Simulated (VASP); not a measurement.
Ge: electric field gradients with PBE

Crystal: Ge.

```
Ge
1.0
     0.00000    2.18128    2.18128
     2.18128    0.00000    2.18128
     2.18128    2.18128    0.00000
Ge
1
Direct
  0.00000 0.00000 0.00000
```

This cell differs from its parent crystal: volume scaled by 1.06.

```yaml
Program: VASP 6.6.1
Task: electric field gradients
Functional: PBE
Potentials_or_basis: VASP PAW PBE potentials, release 64 (Ge_d)
Cutoff: 520 eV
k_mesh: 16 × 16 × 16
Occupations: fermi-dirac, width 0.08 eV
Spin: no spin polarisation
Dipole_correction: no
Further_INCAR_settings: ALGO = Normal; EDIFF = 1e-08; NBANDS = 13
```

```
Pressure               : -3.3 GPa
Band gap on the k mesh : zero (band 7 reaches 13.91 eV, above the bottom of band 8 at 3.68 eV)
```

Levels at points of the mesh, in eV from the Fermi level:
```csv
k point,band 5,band 6,band 7,band 8,band 9,band 10
"(0.00, 0.00, 0.00)",-24.76,-12.49,8.02,8.02,8.02,13.38
"(0.50, 0.00, 0.00)",-24.72,-7.80,-5.06,6.18,6.18,11.16
"(0.50, 0.50, 0.00)",-24.71,-5.77,-3.92,2.40,2.40,6.05
```

Wall time 11 s on 1 thread of Intel(R) Xeon(R) 6975P-C (Granite Rapids) (shared host), peak memory 0.15 GiB.

Caveat: without QUAD_EFG the Cq values of the log hold for a quadrupole moment of 1 mb, not for the nuclei.
